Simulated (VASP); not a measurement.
# CdSiN2 (P-4m2) in VASP: a series of runs

CdSiN2 is run at these levels: PBE+D4, PBE; tasks: single point.

Everything below comes from runs of VASP 6.6.1. Logs are shortened: lines on timing, memory, paths and dates and some standing lists are left out, and cuts for length are marked.

## (1) The cell of the first run

Symmetry: P-4m2, No. 115, tetragonal system. The conventional cell has a = 3.034 Å, b = 3.034 Å, c = 5.110 Å, α = 90.00°, β = 90.00°, γ = 90.00°. Cd (site symmetry -4m2) has 4 N at 2.23 Å within 2.9 Å. N (site symmetry 2mm) has 2 Si at 1.77 Å and 2 Cd at 2.23 Å within 2.4 Å. Si (site symmetry -4m2) has 4 N at 1.77 Å within 2.4 Å.

## (2) Single point, PBE+D4

Contents of INCAR:

```
SYSTEM = CdSiN2
PREC = Accurate
ENCUT = 600
EDIFF = 1E-6
ISMEAR = 0
SIGMA = 0.01
LREAL = .False.
LASPH = .True.
NELM = 120
ALGO = Normal
ISIF = 2
LWAVE = .False.
LCHARG = .False.
GGA = PE
IVDW = 13
NBANDS = 21
GGA_COMPAT = .False.
```

Contents of KPOINTS:

```
regular mesh
0
Gamma
  6 6 4
  0 0 0
```

Contents of POSCAR:

```
CdSiN2
1.0
    3.0339884445      0.0000000000      0.0000000000
    0.0000000000      3.0339884445      0.0000000000
    0.0000000000      0.0000000000      5.1102333328
Cd N Si
1 2 1
Direct
    0.0000000000      0.0000000000      0.0000000000
    0.0000000000      0.5000000000      0.3197391373
    0.5000000000      0.0000000000      0.6802608627
    0.5000000000      0.5000000000      0.5000000000
```

Potentials or basis: VASP PAW PBE potentials, release 64 (Cd, N, Si).

On the command line:

```bash
$ cat potpaw_PBE.64/Cd/POTCAR potpaw_PBE.64/N/POTCAR potpaw_PBE.64/Si/POTCAR > POTCAR
$ mpirun -np 1 vasp_std > vasp.out
```

OUTCAR:

```text
SYSTEM = CdSiN2
   PREC = Accurate
   ENCUT = 600
   EDIFF = 1E-6
   ISMEAR = 0
   LREAL = .False.
   LASPH = .True.
   NELM = 120
   ISIF = 2
   GGA = PE
   IVDW = 13

 ion  position               nearest neighbor table
   1  0.000  0.000  0.000-   2 2.23   3 2.23   2 2.23   3 2.23   4 3.34   4 3.34   4 3.34   4 3.34
                             4 3.34   4 3.34   4 3.34   4 3.34
   2  0.000  0.500  0.320-   4 1.77   4 1.77   1 2.23   1 2.23
   3  0.500  0.000  0.680-   4 1.77   4 1.77   1 2.23   1 2.23
   4  0.500  0.500  0.500-   2 1.77   3 1.77   3 1.77   2 1.77   1 3.34   1 3.34   1 3.34   1 3.34
                             1 3.34   1 3.34   1 3.34   1 3.34

  LATTYP: Found a simple tetragonal cell.
 ALAT       =     3.0339884445
 C/A-ratio  =     1.6843285419

  Lattice vectors:

 A1 = (   3.0339884445,   0.0000000000,   0.0000000000)
 A2 = (   0.0000000000,   3.0339884445,   0.0000000000)
 A3 = (   0.0000000000,   0.0000000000,   5.1102333328)

Analysis of symmetry for initial positions (statically):
=====================================================================
 Subroutine PRICEL returns:
 Original cell was already a primitive cell.

 Routine SETGRP: Setting up the symmetry group for a
 simple tetragonal supercell.

 Subroutine GETGRP returns: Found  8 space group operations
 (whereof  8 operations were pure point group operations)
 out of a pool of 16 trial point group operations.

The static configuration has the point symmetry D_2d.

Analysis of symmetry for dynamics (positions and initial velocities):
=====================================================================
 Subroutine PRICEL returns:
 Original cell was already a primitive cell.

 Routine SETGRP: Setting up the symmetry group for a
 simple tetragonal supercell.

 Subroutine GETGRP returns: Found  8 space group operations
 (whereof  8 operations were pure point group operations)
 out of a pool of 16 trial point group operations.

The dynamic configuration has the point symmetry D_2d.

 Subroutine INISYM returns: Found  8 space group operations
 (whereof  8 operations are pure point group operations),
 and found     1 'primitive' translations

----------------------------------------------------------------------------------------

                                     Primitive cell

  volume of cell :      47.0401

  direct lattice vectors                    reciprocal lattice vectors
     3.033988444  0.000000000  0.000000000     0.329599146  0.000000000  0.000000000
     0.000000000  3.033988444  0.000000000     0.000000000  0.329599146  0.000000000
     0.000000000  0.000000000  5.110233333     0.000000000  0.000000000  0.195685781

  length of vectors
     3.033988444  3.033988444  5.110233333     0.329599146  0.329599146  0.195685781

  position of ions in fractional coordinates (direct lattice)
     0.000000000  0.000000000  0.000000000
     0.000000000  0.500000000  0.319739137
     0.500000000  0.000000000  0.680260863
     0.500000000  0.500000000  0.500000000

  ion indices of the primitive-cell ions
   primitive index   ion index
                 1           1
                 2           2
                 3           3
                 4           4

----------------------------------------------------------------------------------------

 KPOINTS: regular mesh

Automatic generation of k-mesh.
 Grid dimensions read from file:
 generate k-points for:    6    6    4

 Generating k-lattice:

  Cartesian coordinates                     Fractional coordinates (reciprocal lattice)
     0.054933191  0.000000000  0.000000000     0.166666667  0.000000000  0.000000000
     0.000000000  0.054933191  0.000000000     0.000000000  0.166666667  0.000000000
     0.000000000  0.000000000  0.048921445     0.000000000  0.000000000  0.250000000

  Length of vectors
     0.054933191  0.054933191  0.048921445

  Shift w.r.t. Gamma in fractional coordinates (k-lattice)
     0.000000000  0.000000000  0.000000000

 Subroutine IBZKPT returns following result:
 ===========================================

 Found     30 irreducible k-points:

 Following reciprocal coordinates:
            Coordinates               Weight
  0.000000  0.000000  0.000000      1.000000
  0.166667  0.000000  0.000000      4.000000
  0.333333  0.000000  0.000000      4.000000
  0.500000  0.000000  0.000000      2.000000
  0.166667  0.166667  0.000000      4.000000
  0.333333  0.166667  0.000000      8.000000
[... 16 lines left out ...]
  0.333333  0.000000  0.500000      4.000000
  0.500000  0.000000  0.500000      2.000000
 [... further k-points ...]
   k-points           NKPTS =     30   k-points in BZ     NKDIM =     30   number of bands    NBANDS=     21
   number of dos      NEDOS =    301   number of ions     NIONS =      4
   total plane-waves  NPLWV =  24192
   dimension x,y,z NGX =    24 NGY =   24 NGZ =   42
   dimension x,y,z NGXF=    48 NGYF=   48 NGZF=   84
   ions per type =               1   2   1
   NGX,Y,Z   is equivalent  to a cutoff of  13.15, 13.15, 13.66 a.u.
   NGXF,Y,Z  is equivalent  to a cutoff of  26.30, 26.30, 27.33 a.u.
 SYSTEM =  CdSiN2
   PREC   = accura    normal or accurate (medium, high low for compatibility)
   ISTART =      0    job   : 0-new  1-cont  2-samecut
   ICHARG =      2    charge: 1-file 2-atom 10-const
   ISPIN  =      1    spin polarized calculation?
   LNONCOLLINEAR =      F non collinear calculations
   LSORBIT =      F    spin-orbit coupling
   LASPH  =      T    aspherical Exc in radial PAW
   ENCUT  =  600.0 eV  44.10 Ry    6.64 a.u.   6.06  6.06 10.21*2*pi/ulx,y,z
   NELM   =    120;   NELMIN=  2; NELMDL= -5     # of ELM steps
   EDIFF  = 0.1E-05   stopping-criterion for ELM
   LREAL  =      F    real-space projection
   EDIFFG = 0.1E-04   stopping-criterion for IOM
   NSW    =      0    number of steps for IOM
   IBRION =     -1    ionic relax: 0-MD 1-quasi-New 2-CG
   NFREE  =      0    steps in history (QN), initial steepest desc. (CG)
   ISIF   =      2    stress and relaxation
   ISYM   =      2    0-nonsym 1-usesym 2-fastsym
   POTIM  = 0.5000    time-step for ionic-motion
   TEBEG  =    0.0;   TEEND  =   0.0 temperature during run
   PSTRESS=    0.0 pullay stress
   NELECT =      26.0000    total number of electrons
   NUPDOWN=      -1.0000    fix difference up-down
   EMIN   =  10.00;   EMAX   =-10.00  energy-range for DOS
   EFERMI =   0.00;   METHOD = LEGACY
   ISMEAR =     0;   SIGMA  =   0.01  broadening in eV -4-tet -1-fermi 0-gaus
   EFERMI_NEDOS =   21; number of points for ismear=-14 and -15
   IALGO  =     38    algorithm
   IMIX   =      4    mixing-type and parameters
     AMIX     =   0.40;   BMIX     =  1.00
     AMIX_MAG =   1.60;   BMIX_MAG =  1.00
  volume/ion in A,a.u.               =      11.76        79.36
  Fermi-wavevector in a.u.,A,eV,Ry     =   1.343517  2.538879 24.559023  1.805037
  Thomas-Fermi vector in A             =   2.471584
   LORBIT       =      0    0 simple, 1 ext, 2 COOP (PROOUT), +10 PAW based schemes
   GGA     = PE    functional components
   LHFCALC =     F    Hartree Fock is set to
   AEXX    =    0.0000 exact exchange contribution
   IVDW    =    13    specifies the selected vdW correction
   LEPSILON=     F    determine dielectric tensor
   LRPA    =     F    only Hartree local field effects (RPA)
 non-spin polarized calculation
 Gauss-broadening in eV      SIGMA  =   0.01
  energy-cutoff  :      600.00
  volume of cell :       47.04
 maximum number of plane-waves:      1600
   NGX = 13   NGY = 13   NGZ = 21

 number of electron      25.9999999 magnetization

 Free energy of the ion-electron system (eV)
  ---------------------------------------------------
  ext. energy  EPLUGINS =         0.00000000
  ---------------------------------------------------
  free energy    TOTEN  =       -24.28633599 eV

  energy without entropy =      -24.28633599  energy(sigma->0) =      -24.28633599

 E-fermi :   5.2940     XC(G=0): -11.4386

 val. band max:        5.2453328433   @ k =   0.5000   0.0000   0.5000
 cond. band min:       6.4256614120   @ k =   0.0000   0.0000   0.0000
 fundamental gap:      1.1803285687
 Fermi energy:         5.2940035883

 k-point     1 :       0.0000    0.0000    0.0000
  band No.  band energies     occupation
      1     -11.7481      2.00000
      2      -8.7669      2.00000
      3      -3.3227      2.00000
      4      -2.9875      2.00000
      5      -2.4155      2.00000
      6      -2.4155      2.00000
[... 13 lines left out ...]
     20      16.3429      0.00000
     21      18.9915      0.00000

 k-point     2 :       0.1667    0.0000    0.0000
  band No.  band energies     occupation
      1     -11.4609      2.00000
      2      -8.7616      2.00000
      3      -3.2478      2.00000
      4      -2.7926      2.00000
      5      -2.6030      2.00000
      6      -2.3891      2.00000
[... 13 lines left out ...]
     20      16.3847      0.00000
     21      18.6667      0.00000

 k-point     3 :       0.3333    0.0000    0.0000
  band No.  band energies     occupation
      1     -10.6871      2.00000
      2      -8.9142      2.00000
      3      -3.4970      2.00000
      4      -3.1852      2.00000
      5      -2.3937      2.00000
      6      -2.3286      2.00000
[... 13 lines left out ...]
     20      16.2382      0.00000
     21      19.2657      0.00000
[... 457 lines left out ...]
 k-point    23 :       0.3333    0.0000    0.5000
  band No.  band energies     occupation
      1     -10.5809      2.00000
      2      -9.0378      2.00000
      3      -3.3162      2.00000
      4      -2.8515      2.00000
      5      -2.4826      2.00000
      6      -2.3986      2.00000
[... 13 lines left out ...]
     20      17.2710      0.00000
     21      18.1121      0.00000

 k-point    24 :       0.5000    0.0000    0.5000
  band No.  band energies     occupation
      1      -9.9654      2.00000
      2      -9.2728      2.00000
      3      -3.1640      2.00000
      4      -2.9198      2.00000
      5      -2.6579      2.00000
      6      -2.4925      2.00000
[... 13 lines left out ...]
     20      17.4695      0.00000
     21      17.7347      0.00000

 [... further k-points ...]

------------------------ aborting loop because EDIFF is reached ----------------------------------------

  DFT-D4 for vdW energy calculation

  Edisp (eV):   -1.34654

  FORCE on cell =-STRESS in cart. coord.  units (eV):
  Direction    XX          YY          ZZ          XY          YZ          ZX
  --------------------------------------------------------------------------------------
  -------------------------------------------------------------------------------------
  Total       0.22771     0.22771     0.22164     0.00000     0.00000    -0.00000
  in kB       7.75589     7.75589     7.54891     0.00000     0.00000    -0.00000
  external pressure =        7.69 kB  Pullay stress =        0.00 kB

 VOLUME and BASIS-vectors are now :
 -----------------------------------------------------------------------------
  energy-cutoff  :      600.00
  volume of cell :       47.04
      direct lattice vectors                 reciprocal lattice vectors
     3.033988444  0.000000000  0.000000000     0.329599146  0.000000000  0.000000000
     0.000000000  3.033988444  0.000000000     0.000000000  0.329599146  0.000000000
     0.000000000  0.000000000  5.110233333     0.000000000  0.000000000  0.195685781

 POSITION                                       TOTAL-FORCE (eV/Angst)
 -----------------------------------------------------------------------------------
      0.00000      0.00000      0.00000        -0.000000     -0.000000      0.000000
      0.00000      1.51699      1.63394         0.000000     -0.000000      0.002994
      1.51699      0.00000      3.47629         0.000000     -0.000000     -0.002994
      1.51699      1.51699      2.55512         0.000000      0.000000      0.000000
 -----------------------------------------------------------------------------------
    total drift:                                0.000000      0.000000     -0.000000

  FREE ENERGIE OF THE ION-ELECTRON SYSTEM (eV)
  ---------------------------------------------------
  free  energy   TOTEN  =       -25.6328754087 eV

  energy  without entropy=      -25.6328754087  energy(sigma->0) =      -25.63287541
```

Wall time 18 s (1 thread of Intel Xeon 8481C, shared host); peak memory 0.18 GiB.

What came out:

| Property | Result |
| --- | --- |
| Free energy | -25.6329 eV |
| Pressure | 0.8 GPa |
| Band gap on the k mesh | 1.18 eV (least direct gap 1.22 eV) |
| Dispersion energy per atom | -0.337 eV |

Forces on the atoms (eV/Å):
```
Cd   0.000  0.000  0.000
N    0.000  0.000  0.003
N    0.000  0.000 -0.003
Si   0.000  0.000  0.000
```

## (3) Single point, PBE

Contents of INCAR:

```
SYSTEM = CdSiN2
PREC = Accurate ; ENCUT = 600
EDIFF = 1E-6 ; ISMEAR = 0
SIGMA = 0.01 ; LREAL = .FALSE.
LASPH = .TRUE. ; NELM = 120
ALGO = Normal ; ISIF = 2
LWAVE = .FALSE. ; LCHARG = .TRUE.
GGA = PE ; LELF = .TRUE.
LVHAR = .TRUE. ; ISYM = 0
NBANDS = 21 ; GGA_COMPAT = .FALSE.
```

Contents of KPOINTS:

```
Automatic mesh
0
G
  6 6 4
  0 0 0
```

POSCAR is that of step 2.

Potentials or basis: VASP PAW PBE potentials, release 64 (Cd, N, Si).

On the command line:

```bash
$ cat potpaw_PBE.64/Cd/POTCAR potpaw_PBE.64/N/POTCAR potpaw_PBE.64/Si/POTCAR > POTCAR
$ mpirun -np 1 vasp_std > vasp.out
```

Wall time 69 s (1 thread of Intel Xeon 8481C, shared host); peak memory 0.23 GiB.

Results (log left out):

- Free energy: -24.2863 eV
- Pressure: 5.1 GPa
- Largest force: 0.021 eV/Å
- Band gap on the k mesh: 1.18 eV (least direct gap 1.22 eV)

Forces in eV/Å, atoms in the order of the input:
```
Cd   0.000  0.000  0.000
N    0.000  0.000  0.021
N    0.000  0.000 -0.021
Si   0.000  0.000  0.000
```

Levels at points of the mesh, in eV from the valence-band top:
```csv
k point,band 11,band 12,band 13,band 14,band 15,band 16
"(0.00, 0.00, 0.00)",-2.51,-0.04,-0.04,1.18,4.35,6.29
"(0.50, 0.00, 0.00)",-3.21,-3.09,-0.10,4.10,5.29,5.40
"(0.00, 0.50, 0.00)",-3.21,-3.09,-0.10,4.10,5.29,5.40
"(0.50, 0.50, 0.00)",-2.50,-2.50,-1.67,2.89,2.89,6.61
"(0.00, 0.00, 0.50)",-3.61,-0.47,-0.47,3.67,4.06,4.22
"(0.50, 0.00, 0.50)",-1.88,-1.40,0.00,3.22,3.98,6.18
"(0.00, 0.50, 0.50)",-1.88,-1.40,0.00,3.22,3.98,6.18
"(0.50, 0.50, 0.50)",-3.41,-3.41,-1.83,5.55,5.55,7.51
```

Caveat: the cell stands under pressure. A k mesh can miss the band edges.
